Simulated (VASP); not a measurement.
# Al2Au (Fm-3m) in VASP: further runs

Runs on Al2Au. Level: PBEsol. Tasks: single point.

Program: VASP 6.6.1. These are calculated values, not measurements. Logs are shortened: lines on timing, memory, paths and dates and some standing lists are left out, and cuts for length are marked.

**1. The cell of the first run**

It takes space group Fm-3m (No. 225, cubic). Conventional cell: a = 6.003 Å, b = 6.003 Å, c = 6.003 Å, α = 90.00°, β = 90.00°, γ = 90.00°. Within 3.4 Å of Al (site symmetry -43m) lie 4 Au at 2.60 Å and 6 Al at 3.00 Å. Within 3.4 Å of Au (site symmetry m-3m) lie 8 Al at 2.60 Å.

**2. Single point, PBEsol**

INCAR

```
ALGO = Normal
EDIFF = 1E-6
ENCUT = 500
GGA = PS
GGA_COMPAT = False
ISIF = 2
ISMEAR = 0
LASPH = True
LCHARG = True
LELF = True
LREAL = False
LVHAR = True
LWAVE = False
NBANDS = 16
NELM = 120
PREC = Accurate
SIGMA = 0.1
```

KPOINTS

```
k-points
0
Gamma
  12 12 12
```

POSCAR

```
Al2Au
1.0
    0.0000000000      3.0014927463      3.0014927463
    3.0014927463      0.0000000000      3.0014927463
    3.0014927463      3.0014927463      0.0000000000
Al Au
2 1
Direct
    0.2500000000      0.2500000000      0.2500000000
    0.7500000000      0.7500000000      0.7500000000
    0.0000000000      0.0000000000      0.0000000000
```

Potentials or basis: VASP PAW PBE potentials, release 64 (Al, Au).

Started as:

```sh
> cat potpaw_PBE.64/Al/POTCAR potpaw_PBE.64/Au/POTCAR > POTCAR
> mpirun -np 1 vasp_std > vasp.out
```

OUTCAR:

```text
EDIFF = 1E-6
   ENCUT = 500
   GGA = PS
   ISIF = 2
   ISMEAR = 0
   LASPH = True
   LREAL = False
   NELM = 120
   PREC = Accurate

 ion  position               nearest neighbor table
   1  0.250  0.250  0.250-   3 2.60   3 2.60   3 2.60   3 2.60   2 3.00   2 3.00   2 3.00   2 3.00
                             2 3.00   2 3.00
   2  0.750  0.750  0.750-   3 2.60   3 2.60   3 2.60   3 2.60   1 3.00   1 3.00   1 3.00   1 3.00
                             1 3.00   1 3.00
   3  0.000  0.000  0.000-   2 2.60   2 2.60   2 2.60   1 2.60   1 2.60   1 2.60   2 2.60   1 2.60

  LATTYP: Found a face centered cubic cell.
 ALAT       =     6.0029854926

  Lattice vectors:

 A1 = (   0.0000000000,   3.0014927463,   3.0014927463)
 A2 = (   3.0014927463,   0.0000000000,   3.0014927463)
 A3 = (   3.0014927463,   3.0014927463,   0.0000000000)

Analysis of symmetry for initial positions (statically):
=====================================================================
 Subroutine PRICEL returns:
 Original cell was already a primitive cell.

 Routine SETGRP: Setting up the symmetry group for a
 face centered cubic supercell.

 Subroutine GETGRP returns: Found 48 space group operations
 (whereof 48 operations were pure point group operations)
 out of a pool of 48 trial point group operations.

The static configuration has the point symmetry O_h .

Analysis of symmetry for dynamics (positions and initial velocities):
=====================================================================
 Subroutine PRICEL returns:
 Original cell was already a primitive cell.

 Routine SETGRP: Setting up the symmetry group for a
 face centered cubic supercell.

 Subroutine GETGRP returns: Found 48 space group operations
 (whereof 48 operations were pure point group operations)
 out of a pool of 48 trial point group operations.

The dynamic configuration has the point symmetry O_h .

 Subroutine INISYM returns: Found 48 space group operations
 (whereof 48 operations are pure point group operations),
 and found     1 'primitive' translations

----------------------------------------------------------------------------------------

                                     Primitive cell

  volume of cell :      54.0806

  direct lattice vectors                    reciprocal lattice vectors
     0.000000000  3.001492746  3.001492746    -0.166583778  0.166583778  0.166583778
     3.001492746  0.000000000  3.001492746     0.166583778 -0.166583778  0.166583778
     3.001492746  3.001492746  0.000000000     0.166583778  0.166583778 -0.166583778

  length of vectors
     4.244751749  4.244751749  4.244751749     0.288531566  0.288531566  0.288531566

  position of ions in fractional coordinates (direct lattice)
     0.250000000  0.250000000  0.250000000
     0.750000000  0.750000000  0.750000000
     0.000000000  0.000000000  0.000000000

  ion indices of the primitive-cell ions
   primitive index   ion index
                 1           1
                 2           2
                 3           3

----------------------------------------------------------------------------------------

 KPOINTS: k-points

Automatic generation of k-mesh.
 Grid dimensions read from file:
 generate k-points for:   12   12   12

 Generating k-lattice:

  Cartesian coordinates                     Fractional coordinates (reciprocal lattice)
    -0.013881981  0.013881981  0.013881981     0.083333333  0.000000000  0.000000000
     0.013881981 -0.013881981  0.013881981     0.000000000  0.083333333  0.000000000
     0.013881981  0.013881981 -0.013881981     0.000000000  0.000000000  0.083333333

  Length of vectors
     0.024044297  0.024044297  0.024044297

  Shift w.r.t. Gamma in fractional coordinates (k-lattice)
     0.000000000  0.000000000  0.000000000

 Subroutine IBZKPT returns following result:
 ===========================================

 Found     72 irreducible k-points:

 Following reciprocal coordinates:
            Coordinates               Weight
  0.000000  0.000000  0.000000      1.000000
  0.083333  0.000000  0.000000      8.000000
  0.166667  0.000000  0.000000      8.000000
  0.250000  0.000000  0.000000      8.000000
  0.333333  0.000000  0.000000      8.000000
  0.416667  0.000000  0.000000      8.000000
[... 16 lines left out ...]
  0.500000  0.166667  0.000000     24.000000
 -0.416667  0.166667  0.000000     24.000000
 [... further k-points ...]
   k-points           NKPTS =     72   k-points in BZ     NKDIM =     72   number of bands    NBANDS=     16
   number of dos      NEDOS =    301   number of ions     NIONS =      3
   total plane-waves  NPLWV =  32768
   dimension x,y,z NGX =    32 NGY =   32 NGZ =   32
   dimension x,y,z NGXF=    64 NGYF=   64 NGZF=   64
   ions per type =               2   1
   NGX,Y,Z   is equivalent  to a cutoff of  12.53, 12.53, 12.53 a.u.
   NGXF,Y,Z  is equivalent  to a cutoff of  25.07, 25.07, 25.07 a.u.
 SYSTEM =  unknown system
   PREC   = accura    normal or accurate (medium, high low for compatibility)
   ISTART =      0    job   : 0-new  1-cont  2-samecut
   ICHARG =      2    charge: 1-file 2-atom 10-const
   ISPIN  =      1    spin polarized calculation?
   LNONCOLLINEAR =      F non collinear calculations
   LSORBIT =      F    spin-orbit coupling
   LASPH  =      T    aspherical Exc in radial PAW
   ENCUT  =  500.0 eV  36.75 Ry    6.06 a.u.   7.74  7.74  7.74*2*pi/ulx,y,z
   NELM   =    120;   NELMIN=  2; NELMDL= -5     # of ELM steps
   EDIFF  = 0.1E-05   stopping-criterion for ELM
   LREAL  =      F    real-space projection
   EDIFFG = 0.1E-04   stopping-criterion for IOM
   NSW    =      0    number of steps for IOM
   IBRION =     -1    ionic relax: 0-MD 1-quasi-New 2-CG
   NFREE  =      0    steps in history (QN), initial steepest desc. (CG)
   ISIF   =      2    stress and relaxation
   ISYM   =      2    0-nonsym 1-usesym 2-fastsym
   POTIM  = 0.5000    time-step for ionic-motion
   TEBEG  =    0.0;   TEEND  =   0.0 temperature during run
   PSTRESS=    0.0 pullay stress
   NELECT =      17.0000    total number of electrons
   NUPDOWN=      -1.0000    fix difference up-down
   EMIN   =  10.00;   EMAX   =-10.00  energy-range for DOS
   EFERMI =   0.00;   METHOD = LEGACY
   ISMEAR =     0;   SIGMA  =   0.10  broadening in eV -4-tet -1-fermi 0-gaus
   EFERMI_NEDOS =   21; number of points for ismear=-14 and -15
   IALGO  =     38    algorithm
   IMIX   =      4    mixing-type and parameters
     AMIX     =   0.40;   BMIX     =  1.00
     AMIX_MAG =   1.60;   BMIX_MAG =  1.00
  volume/ion in A,a.u.               =      18.03       121.65
  Fermi-wavevector in a.u.,A,eV,Ry     =   1.113125  2.103501 16.858254  1.239047
  Thomas-Fermi vector in A             =   2.249706
   LORBIT       =      0    0 simple, 1 ext, 2 COOP (PROOUT), +10 PAW based schemes
   GGA     = PS    functional components
   LHFCALC =     F    Hartree Fock is set to
   AEXX    =    0.0000 exact exchange contribution
   IVDW    =     0    specifies the selected vdW correction
   LEPSILON=     F    determine dielectric tensor
   LRPA    =     F    only Hartree local field effects (RPA)
 non-spin polarized calculation
 Gauss-broadening in eV      SIGMA  =   0.10
  energy-cutoff  :      500.00
  volume of cell :       54.08
 maximum number of plane-waves:      1391
   NGX = 15   NGY = 15   NGZ = 15

 number of electron      17.0000001 magnetization

 Free energy of the ion-electron system (eV)
  ---------------------------------------------------
  ext. energy  EPLUGINS =         0.00000000
  ---------------------------------------------------
  free energy    TOTEN  =       -13.47807540 eV

  energy without entropy =      -13.47332417  energy(sigma->0) =      -13.47569978

 E-fermi :   7.6784     XC(G=0): -10.6330

 val. band max:        7.6599916334   @ k =   0.2500   0.1667   0.0833
 cond. band min:       7.7007889053   @ k =  -0.2500   0.0833   0.0000
 fundamental gap:      0.0407972719
 Fermi energy:         7.6784099524

 k-point     1 :       0.0000    0.0000    0.0000
  band No.  band energies     occupation
      1      -2.8805      2.00000
      2       1.0753      2.00000
      3       1.0753      2.00000
      4       1.0753      2.00000
      5       2.0349      2.00000
      6       2.0349      2.00000
[... 8 lines left out ...]
     15      13.3983      0.00000
     16      13.3983      0.00000

 k-point     2 :       0.0833    0.0000    0.0000
  band No.  band energies     occupation
      1      -2.7893      2.00000
      2       1.0450      2.00000
      3       1.0985      2.00000
      4       1.0985      2.00000
      5       2.0297      2.00000
      6       2.0297      2.00000
[... 8 lines left out ...]
     15      13.1537      0.00000
     16      13.2052      0.00000

 k-point     3 :       0.1667    0.0000    0.0000
  band No.  band energies     occupation
      1      -2.5206      2.00000
      2       0.9686      2.00000
      3       1.1590      2.00000
      4       1.1590      2.00000
      5       2.0221      2.00000
      6       2.0221      2.00000
[... 8 lines left out ...]
     15      13.1260      0.00000
     16      13.3371      0.00000

 k-point     4 :       0.2500    0.0000    0.0000
  band No.  band energies     occupation
      1      -2.0932      2.00000
      2       0.8857      2.00000
      3       1.2312      2.00000
      4       1.2312      2.00000
      5       2.0321      2.00000
      6       2.0321      2.00000
[... 8 lines left out ...]
     15      13.9757      0.00000
     16      14.1152      0.00000
[... 324 lines left out ...]
 k-point    22 :       0.4167    0.1667    0.0000
  band No.  band energies     occupation
      1      -1.0485      2.00000
      2       0.7137      2.00000
      3       1.3703      2.00000
      4       1.4277      2.00000
      5       2.0044      2.00000
      6       2.1927      2.00000
[... 8 lines left out ...]
     15      16.9323      0.00000
     16      17.3202      0.00000

 k-point    23 :       0.5000    0.1667    0.0000
  band No.  band energies     occupation
      1      -0.6051      2.00000
      2       0.8284      2.00000
      3       1.3900      2.00000
      4       1.4504      2.00000
      5       2.1718      2.00000
      6       2.1744      2.00000
[... 8 lines left out ...]
     15      16.8070      0.00000
     16      17.6423      0.00000

 k-point    24 :      -0.4167    0.1667    0.0000
  band No.  band energies     occupation
      1      -0.5383      2.00000
      2       0.8926      2.00000
      3       1.4345      2.00000
      4       1.4542      2.00000
      5       2.0799      2.00000
      6       2.0958      2.00000
[... 8 lines left out ...]
     15      15.8919      0.00000
     16      16.4090      0.00000

 [... further k-points ...]

------------------------ aborting loop because EDIFF is reached ----------------------------------------

  FORCE on cell =-STRESS in cart. coord.  units (eV):
  Direction    XX          YY          ZZ          XY          YZ          ZX
  --------------------------------------------------------------------------------------
  -------------------------------------------------------------------------------------
  Total       -0.0577924     -0.0577924     -0.0577924      0.0000000      0.0000000      0.0000000
  in kB       -1.7121419     -1.7121419     -1.7121419      0.0000000      0.0000000      0.0000000
  external PRESSURE =      -1.7121419 kB  Pullay stress =       0.0000000 kB

 VOLUME and BASIS-vectors are now :
 -----------------------------------------------------------------------------
  energy-cutoff  :      500.00
  volume of cell :       54.08
      direct lattice vectors                 reciprocal lattice vectors
     0.000000000  3.001492746  3.001492746    -0.166583778  0.166583778  0.166583778
     3.001492746  0.000000000  3.001492746     0.166583778 -0.166583778  0.166583778
     3.001492746  3.001492746  0.000000000     0.166583778  0.166583778 -0.166583778

 POSITION                                       TOTAL-FORCE (eV/Angst)
 -----------------------------------------------------------------------------------
      1.50075      1.50075      1.50075        -0.000000     -0.000000     -0.000000
      4.50224      4.50224      4.50224         0.000000      0.000000      0.000000
      0.00000      0.00000      0.00000         0.000000      0.000000      0.000000
 -----------------------------------------------------------------------------------
    total drift:                                0.000000     -0.000000      0.000000

  FREE ENERGIE OF THE ION-ELECTRON SYSTEM (eV)
  ---------------------------------------------------
  free  energy   TOTEN  =       -13.4780753987 eV

  energy  without entropy=      -13.4733241697  energy(sigma->0) =      -13.47569978
```

Run time: 41 s. Hardware: 1 thread of Intel Xeon (Emerald Rapids), shared host; peak memory 0.21 GiB.

Results:

```yaml
Free_energy: -13.4781 eV
Pressure: -0.2 GPa
Band_gap_on_the_k_mesh: zero (an odd number of electrons rules out a gap without spin polarisation)
```

Caveat: the PAW data sets were made with another functional, which shifts forces and pressure a little; spin-orbit coupling is left out, which moves the levels of the heavy elements.

[end of part 1 of 2]

The gap in the log of VASP goes by the Fermi energy; the results here count the filled bands.